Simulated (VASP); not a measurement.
# B (P6/mmm) in VASP: a series of runs

The runs below take B through single point, with BLYP.

Everything below comes from runs of VASP 6.6.1. Logs are shortened: lines on timing, memory, paths and dates and some standing lists are left out, and cuts for length are marked.

### Step 1. The cell of the first run

The structure is hexagonal, space group P6/mmm (No. 191). Conventional cell: a = 2.886 Å, b = 2.886 Å, c = 2.899 Å, α = 90.00°, β = 90.00°, γ = 120.00°. Within 2.9 Å of B (site symmetry 6/mmm) lie 20 B at 2.21 to 2.90 Å. Within 2.2 Å of B (site symmetry -6m2) lie 3 B at 1.67 Å.

### Step 2. Single point, BLYP

INCAR reads:

```
SYSTEM = B
PREC = Accurate ; ENCUT = 520
EDIFF = 1E-6 ; ISMEAR = -1
SIGMA = 0.1 ; LREAL = .FALSE.
LASPH = .TRUE. ; NELM = 60
ALGO = Normal ; ISIF = 2
LWAVE = .FALSE. ; LCHARG = .FALSE.
GGA = B5 ; ALDAX = 1.0
AGGAX = 1.0 ; AGGAC = 1.0
ALDAC = 0.0 ; NBANDS = 12
```

KPOINTS reads:

```
Automatic mesh
0
G
  11 11 15
  0 0 0
```

POSCAR reads:

```
B
1.0
    2.8861125085      0.0000000000      0.0000000000
   -1.4430562542      2.4994467505      0.0000000000
    0.0000000000      0.0000000000      2.8992179082
B
3
Direct
    1.0000000000      1.0000000000      0.0000000000
    0.3333333333      0.6666666667      0.5000000000
    0.6666666667      0.3333333333      0.5000000000
```

Potentials or basis: VASP PAW PBE potentials, release 64 (B).

Launch:

```bash
cat potpaw_PBE.64/B/POTCAR > POTCAR
mpirun -np 1 vasp_std > vasp.out
```

OUTCAR:

```text
SYSTEM = B
   PREC = Accurate
   ENCUT = 520
   EDIFF = 1E-6
   ISMEAR = -1
   LREAL = .FALSE.
   LASPH = .TRUE.
   NELM = 60
   ISIF = 2
   GGA = B5

 ion  position               nearest neighbor table
   1  0.000  0.000  0.000-
   2  0.333  0.667  0.500-   3 1.67   3 1.67   3 1.67
   3  0.667  0.333  0.500-   2 1.67   2 1.67   2 1.67

  LATTYP: Found a hexagonal cell.
 ALAT       =     2.8861125085
 C/A-ratio  =     1.0045408485

  Lattice vectors:

 A1 = (   2.8861125085,   0.0000000000,   0.0000000000)
 A2 = (  -1.4430562542,   2.4994467505,   0.0000000000)
 A3 = (   0.0000000000,   0.0000000000,   2.8992179082)

Analysis of symmetry for initial positions (statically):
=====================================================================
 Subroutine PRICEL returns:
 Original cell was already a primitive cell.

 Routine SETGRP: Setting up the symmetry group for a
 hexagonal supercell.

 Subroutine GETGRP returns: Found 24 space group operations
 (whereof 24 operations were pure point group operations)
 out of a pool of 24 trial point group operations.

The static configuration has the point symmetry D_6h.

Analysis of symmetry for dynamics (positions and initial velocities):
=====================================================================
 Subroutine PRICEL returns:
 Original cell was already a primitive cell.

 Routine SETGRP: Setting up the symmetry group for a
 hexagonal supercell.

 Subroutine GETGRP returns: Found 24 space group operations
 (whereof 24 operations were pure point group operations)
 out of a pool of 24 trial point group operations.

The dynamic configuration has the point symmetry D_6h.

 Subroutine INISYM returns: Found 24 space group operations
 (whereof 24 operations are pure point group operations),
 and found     1 'primitive' translations

----------------------------------------------------------------------------------------

                                     Primitive cell

  volume of cell :      20.9140

  direct lattice vectors                    reciprocal lattice vectors
     2.886112509  0.000000000  0.000000000     0.346486839  0.200044270  0.000000000
    -1.443056254  2.499446751  0.000000000     0.000000000  0.400088540  0.000000000
     0.000000000  0.000000000  2.899217908     0.000000000  0.000000000  0.344920607

  length of vectors
     2.886112509  2.886112508  2.899217908     0.400088540  0.400088540  0.344920607

  position of ions in fractional coordinates (direct lattice)
     0.000000000  0.000000000  0.000000000
     0.333333333  0.666666667  0.500000000
     0.666666667  0.333333333  0.500000000

  ion indices of the primitive-cell ions
   primitive index   ion index
                 1           1
                 2           2
                 3           3

----------------------------------------------------------------------------------------

 KPOINTS: Automatic mesh

Automatic generation of k-mesh.
 Grid dimensions read from file:
 generate k-points for:   11   11   15

 Generating k-lattice:

  Cartesian coordinates                     Fractional coordinates (reciprocal lattice)
     0.031498804  0.018185843  0.000000000     0.090909091  0.000000000  0.000000000
     0.000000000  0.036371685  0.000000000     0.000000000  0.090909091  0.000000000
     0.000000000  0.000000000  0.022994707     0.000000000  0.000000000  0.066666667

  Length of vectors
     0.036371685  0.036371685  0.022994707

  Shift w.r.t. Gamma in fractional coordinates (k-lattice)
     0.000000000  0.000000000  0.000000000

 Subroutine IBZKPT returns following result:
 ===========================================

 Found    128 irreducible k-points:

 Following reciprocal coordinates:
            Coordinates               Weight
  0.000000  0.000000  0.000000      1.000000
  0.090909 -0.000000  0.000000      6.000000
  0.181818 -0.000000  0.000000      6.000000
  0.272727  0.000000  0.000000      6.000000
  0.363636  0.000000  0.000000      6.000000
  0.454545  0.000000  0.000000      6.000000
[... 16 lines left out ...]
  0.090909  0.090909  0.066667     12.000000
  0.181818  0.090909  0.066667     24.000000
 [... further k-points ...]
   k-points           NKPTS =    128   k-points in BZ     NKDIM =    128   number of bands    NBANDS=     12
   number of dos      NEDOS =    301   number of ions     NIONS =      3
   total plane-waves  NPLWV =  13824
   dimension x,y,z NGX =    24 NGY =   24 NGZ =   24
   dimension x,y,z NGXF=    48 NGYF=   48 NGZF=   48
   ions per type =               3
   NGX,Y,Z   is equivalent  to a cutoff of  13.82, 13.82, 13.76 a.u.
   NGXF,Y,Z  is equivalent  to a cutoff of  27.65, 27.65, 27.52 a.u.
 SYSTEM =  B
   PREC   = accura    normal or accurate (medium, high low for compatibility)
   ISTART =      0    job   : 0-new  1-cont  2-samecut
   ICHARG =      2    charge: 1-file 2-atom 10-const
   ISPIN  =      1    spin polarized calculation?
   LNONCOLLINEAR =      F non collinear calculations
   LSORBIT =      F    spin-orbit coupling
   LASPH  =      T    aspherical Exc in radial PAW
   ENCUT  =  520.0 eV  38.22 Ry    6.18 a.u.   5.37  5.37  5.39*2*pi/ulx,y,z
   NELM   =     60;   NELMIN=  2; NELMDL= -5     # of ELM steps
   EDIFF  = 0.1E-05   stopping-criterion for ELM
   LREAL  =      F    real-space projection
   EDIFFG = 0.1E-04   stopping-criterion for IOM
   NSW    =      0    number of steps for IOM
   IBRION =     -1    ionic relax: 0-MD 1-quasi-New 2-CG
   NFREE  =      0    steps in history (QN), initial steepest desc. (CG)
   ISIF   =      2    stress and relaxation
   ISYM   =      2    0-nonsym 1-usesym 2-fastsym
   POTIM  = 0.5000    time-step for ionic-motion
   TEBEG  =    0.0;   TEEND  =   0.0 temperature during run
   PSTRESS=    0.0 pullay stress
   NELECT =       9.0000    total number of electrons
   NUPDOWN=      -1.0000    fix difference up-down
   EMIN   =  10.00;   EMAX   =-10.00  energy-range for DOS
   EFERMI =   0.00;   METHOD = LEGACY
   ISMEAR =    -1;   SIGMA  =   0.10  broadening in eV -4-tet -1-fermi 0-gaus
   EFERMI_NEDOS =   21; number of points for ismear=-14 and -15
   IALGO  =     38    algorithm
   IMIX   =      4    mixing-type and parameters
     AMIX     =   0.40;   BMIX     =  1.00
     AMIX_MAG =   1.60;   BMIX_MAG =  1.00
  volume/ion in A,a.u.               =       6.97        47.04
  Fermi-wavevector in a.u.,A,eV,Ry     =   1.235975  2.335654 20.784723  1.527634
  Thomas-Fermi vector in A             =   2.370602
   LORBIT       =      0    0 simple, 1 ext, 2 COOP (PROOUT), +10 PAW based schemes
   GGA     = B5    functional components
   LHFCALC =     F    Hartree Fock is set to
   AEXX    =    0.0000 exact exchange contribution
   IVDW    =     0    specifies the selected vdW correction
   LEPSILON=     F    determine dielectric tensor
   LRPA    =     F    only Hartree local field effects (RPA)
 non-spin polarized calculation
  energy-cutoff  :      520.00
  volume of cell :       20.91
 maximum number of plane-waves:       581
 NGX is ok and might be reduce to    24
   NGX = 11   NGY = 11   NGZ = 11

 number of electron       9.0000000 magnetization

 Free energy of the ion-electron system (eV)
  ---------------------------------------------------
  ext. energy  EPLUGINS =         0.00000000
  ---------------------------------------------------
  free energy    TOTEN  =       -14.74753221 eV

  energy without entropy =      -14.73387662  energy(sigma->0) =      -14.74070442

 E-fermi :   8.0654     XC(G=0): -11.4584

 val. band max:        7.9688990932   @ k =   0.2727   0.2727   0.0667
 cond. band min:       8.0775829016   @ k =   0.4545   0.0000   0.1333
 fundamental gap:      0.1086838084
 Fermi energy:         8.0653746181

 k-point     1 :       0.0000    0.0000    0.0000
  band No.  band energies     occupation
      1      -8.2272      2.00000
      2       3.7823      2.00000
      3       7.0683      1.99991
      4       7.0683      1.99991
      5       9.1436      0.00004
      6       9.1436      0.00004
      7       9.5883      0.00000
      8      17.7813      0.00000
      9      18.2585      0.00000
     10      18.3090      0.00000
     11      19.9424      0.00000
     12      21.1200      0.00000

 k-point     2 :       0.0909   -0.0000    0.0000
  band No.  band energies     occupation
      1      -8.0709      2.00000
      2       3.9663      2.00000
      3       5.8327      2.00000
      4       6.1985      2.00000
      5       9.4349      0.00000
      6       9.8980      0.00000
      7      10.1900      0.00000
      8      17.9029      0.00000
      9      17.9603      0.00000
     10      18.7766      0.00000
     11      19.4385      0.00000
     12      21.0512      0.00000

 k-point     3 :       0.1818   -0.0000    0.0000
  band No.  band energies     occupation
      1      -7.6027      2.00000
      2       3.6612      2.00000
      3       4.5167      2.00000
      4       4.9804      2.00000
      5       9.5387      0.00000
      6      10.4271      0.00000
      7      11.8487      0.00000
      8      16.6570      0.00000
      9      17.7367      0.00000
     10      18.3428      0.00000
     11      19.8099      0.00000
     12      21.0539      0.00000
[... 286 lines left out ...]
 k-point    23 :       0.0909    0.0909    0.0667
  band No.  band energies     occupation
      1      -7.6958      2.00000
      2       3.8323      2.00000
      3       4.7007      2.00000
      4       4.8603      2.00000
      5       9.9628      0.00000
      6      10.8236      0.00000
      7      11.1178      0.00000
      8      16.9259      0.00000
      9      17.3835      0.00000
     10      19.0866      0.00000
     11      19.3393      0.00000
     12      21.2225      0.00000

 k-point    24 :       0.1818    0.0909    0.0667
  band No.  band energies     occupation
      1      -7.0729      2.00000
      2       2.6215      2.00000
      3       3.7276      2.00000
      4       4.5582      2.00000
      5      10.1292      0.00000
      6      11.3347      0.00000
      7      12.4325      0.00000
      8      15.2737      0.00000
      9      16.6256      0.00000
     10      18.1963      0.00000
     11      19.5692      0.00000
     12      22.3431      0.00000

 [... further k-points ...]
[... 5 lines left out ...]
  --------------------------------------------------------------------------------------
  -------------------------------------------------------------------------------------
  Total       -0.0130692     -0.0130692      0.0175310     -0.0000000     -0.0000000      0.0000000
  in kB       -1.0012034     -1.0012034      1.3430135     -0.0000000     -0.0000000      0.0000000
  external PRESSURE =      -0.2197978 kB  Pullay stress =       0.0000000 kB

 VOLUME and BASIS-vectors are now :
 -----------------------------------------------------------------------------
  energy-cutoff  :      520.00
  volume of cell :       20.91
      direct lattice vectors                 reciprocal lattice vectors
     2.886112509  0.000000000  0.000000000     0.346486839  0.200044270  0.000000000
    -1.443056254  2.499446751  0.000000000     0.000000000  0.400088540  0.000000000
     0.000000000  0.000000000  2.899217908     0.000000000  0.000000000  0.344920607

 POSITION                                       TOTAL-FORCE (eV/Angst)
 -----------------------------------------------------------------------------------
      0.00000      0.00000      0.00000        -0.000000      0.000000      0.000000
     -0.00000      1.66630      1.44961        -0.000000     -0.000000      0.000000
      1.44306      0.83315      1.44961         0.000000      0.000000     -0.000000
 -----------------------------------------------------------------------------------
    total drift:                                0.000000     -0.000000      0.000000

  FREE ENERGIE OF THE ION-ELECTRON SYSTEM (eV)
  ---------------------------------------------------
  free  energy   TOTEN  =       -14.7475322100 eV

  energy  without entropy=      -14.7338766231  energy(sigma->0) =      -14.74070442
```

Wall time 34 s (1 thread of Intel Xeon 8259CL, shared host); peak memory 0.15 GiB.

Results:

| Quantity | Value |
| --- | --- |
| Free energy | -14.7475 eV |
| Pressure | 0.0 GPa |

Levels at points of the mesh, in eV from the Fermi level:
| k point | band 1 | band 2 | band 3 | band 4 | band 5 | band 6 | band 7 | band 8 |
| --- | --- | --- | --- | --- | --- | --- | --- | --- |
| (0.00, 0.00, 0.00) | -16.29 | -4.28 | -1.00 | -1.00 | 1.08 | 1.08 | 1.52 | 9.72 |

Caveat: the PAW data sets were made with another functional, which shifts forces and pressure a little.

### Step 3. Single point, BLYP (volume scaled by 0.88)

INCAR reads:

```
  AGGAC = 1.0
  AGGAX = 1.0
  ALDAC = 0.0
  ALDAX = 1.0
  ALGO = Normal
  EDIFF = 1E-7
  ENCUT = 520
  GGA = B5
  ISIF = 2
  ISMEAR = -1
  LASPH = True
  LCHARG = True
  LELF = True
  LREAL = False
  LVHAR = True
  LWAVE = False
  NBANDS = 12
  NELM = 100
  PREC = Accurate
  SIGMA = 0.1
```

KPOINTS reads:

```
k-points
0
Gamma
  14 14 12
```

POSCAR reads:

```
B
1.0
    2.7657153566      0.0000000000      0.0000000000
   -1.3828576783      2.3951797584      0.0000000000
    0.0000000000      0.0000000000      2.7782740510
B
3
Direct
    1.0000000000      1.0000000000      0.0000000000
    0.3333333333      0.6666666667      0.5000000000
    0.6666666667      0.3333333333      0.5000000000
```

Potentials or basis: VASP PAW PBE potentials, release 64 (B).

Launch:

```bash
cat potpaw_PBE.64/B/POTCAR > POTCAR
mpirun -np 1 vasp_std > vasp.out
```

Run time: 51 s. Hardware: 1 thread of Intel Xeon 8259CL, shared host; peak memory 0.15 GiB.

The run converged. Its results:

```
Free energy : -14.5135 eV
Pressure    : 32.4 GPa
```

Stress tensor (GPa, compression positive):
```
39.10  0.00  0.00
 0.00 39.10  0.00
 0.00  0.00 18.88
```

Levels at points of the mesh, in eV from the Fermi level:
```csv
k point,band 1,band 2,band 3,band 4,band 5,band 6,band 7,band 8
"(0.00, 0.00, 0.00)",-17.54,-4.79,-1.05,-1.05,1.14,1.14,2.46,11.03
"(0.50, 0.00, 0.00)",-12.72,-12.34,-5.69,0.93,1.49,2.25,5.10,6.47
"(0.00, 0.00, 0.50)",-14.37,-12.82,-0.21,-0.21,4.09,4.09,7.28,7.28
"(0.50, 0.00, 0.50)",-10.49,-8.70,-8.00,-6.40,-3.48,1.66,4.63,5.18
```

Caveat: the PAW data sets were made with another functional, which shifts forces and pressure a little.
